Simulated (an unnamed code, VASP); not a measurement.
## H2Os in VASP and in the unnamed code

Contents of INCAR:

```
SYSTEM = H2Os
PREC = Accurate ; ENCUT = 600
EDIFF = 1E-6 ; ISMEAR = 0
SIGMA = 0.1 ; LREAL = .False.
LASPH = .True. ; NELM = 80
ALGO = Normal ; ISIF = 3
LWAVE = .False. ; LCHARG = .False.
GGA = PE ; IBRION = 2
NSW = 100 ; EDIFFG = -0.01
```

KPOINTS

```
Automatic mesh
0
Gamma
  18 18 14
  0 0 0
```

POSCAR

```
H2Os
1.0
    2.5788927854      0.0000000000      0.0000000000
    0.0000000000      2.5788927854      0.0000000000
    0.0000000000      0.0000000000      3.4876062539
H Os
2 1
Direct
    0.5000000000      0.5000000000      0.5000000000
    0.0000000000      0.0000000000      0.5000000000
    0.0000000000      0.0000000000      0.0000000000
```

Input for the unnamed code:

```yaml
crystal:
  lattice:
    - [2.5788927854, 0.0, 0.0]
    - [0.0, 2.5788927854, 0.0]
    - [0.0, 0.0, 3.4876062539]
  atoms:
    - { symbol: H, position: [0.5, 0.5, 0.5] }
    - { symbol: H, position: [0.0, 0.0, 0.5] }
    - { symbol: Os, position: [0.0, 0.0, 0.0] }
basis:
  ecutwfc: 420
kpoints:
  mp_grid: { grid: [18, 18, 14] }
hamiltonian:
  xc: pbe
scf:
  occupations: { method: gaussian, width: 0.1 }
output:
  forces: true
  stress: true
  eigenvalues: true
relax:
  adjacent_minimum: "off"
  f_tol: 0.01
  max_steps: 80
  cell: { stress_tol: 0.05 }
```

Alike in both runs: task relaxation of cell and atoms; functional PBE; k mesh 18 × 18 × 14; occupations gaussian, width 0.1 eV; no spin polarisation.

```csv
,VASP,unnamed code
version,VASP 6.6.1,unnamed code
potentials or method,"VASP PAW PBE potentials, release 64 (H, Os)","scalar-relativistic, plane waves, PAW"
plane-wave cutoff (eV),600,420
valence electrons in the cell,10,18
```

|  | VASP | unnamed code | unnamed code less VASP |
| --- | --- | --- | --- |
| gap on the k mesh at the Fermi level, each at its own relaxed structure (eV) | none | none | - |
| relaxed volume (Å³/atom) | 7.74 | 7.72 | -0.022 |
| relaxed length of the cell vector where the two differ most in proportion (Å) | 3.487 | 3.471 | -0.0159 |

A gap of «none» marks a metal or a gap that the smearing closes. VASP's potentials hold 10 valence electrons a cell and the unnamed code's 18, so a difference there can come from the potentials and not from the codes.

Neither program's run includes spin-orbit coupling.

Cost of the runs:

|  | VASP | unnamed code |
| --- | --- | --- |
| wall time | not given | 31 s |
| run on | 1 core | 1 thread |
| processor | Intel Xeon 6975P-C (Granite Rapids) | Arm Neoverse V2 |
| launch command | `mpirun -np 1 vasp_std > vasp.out` | `dft run input.yaml --threads 1 --pin off --max-ram 2560MiB --backend cpu --events-out ev --progress --plain --runs-dir out` |

Each run was timed once on a shared host, so it is rough. The unnamed code's time covers its whole relaxation, of 5 steps. The unnamed code was a development build. These times show the scale of the cost.
